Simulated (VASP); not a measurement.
Here is a VASP 6.6.1 calculation.

The input INCAR:

```
PREC = Accurate
ENCUT = 500
EDIFF = 1E-6
ISMEAR = 0
SIGMA = 0.01
LREAL = F
LASPH = T
NELM = 120
ALGO = Normal
ISIF = 2
LWAVE = F
LCHARG = F
GGA = PE
NBANDS = 16
GGA_COMPAT = F
```

Contents of KPOINTS:

```
Automatic mesh
0
Gamma
  7 7 7
```

Contents of POSCAR:

```
InP
1.0
    0.0000000000      2.9519760000      2.9519760000
    2.9519760000      0.0000000000      2.9519760000
    2.9519760000      2.9519760000      0.0000000000
In P
1 1
Direct
    0.0000000000      0.0000000000      0.0000000000
    0.2500000000      0.2500000000      0.2500000000
```

Potentials or basis: VASP PAW PBE potentials, release 64 (In_d, P).

Launch:

```sh
$ cat potpaw_PBE.64/In_d/POTCAR potpaw_PBE.64/P/POTCAR > POTCAR
$ mpirun -np 1 vasp_std > vasp.out
```

Q: Estimate the band gap on the k mesh.

A: 0.59 eV.

Q: Estimate the pressure.

A: 1.7 GPa.

Caveat: semilocal functionals underestimate gaps, and a narrow one can read as zero; spin-orbit coupling is left out, which moves the levels of the heavy elements.

Time and hardware: the PBE single point behind this (2 atoms in its input) took 24 s of wall time on one MPI rank of Intel Xeon 8481C. The host was shared with other jobs, which can slow a run.
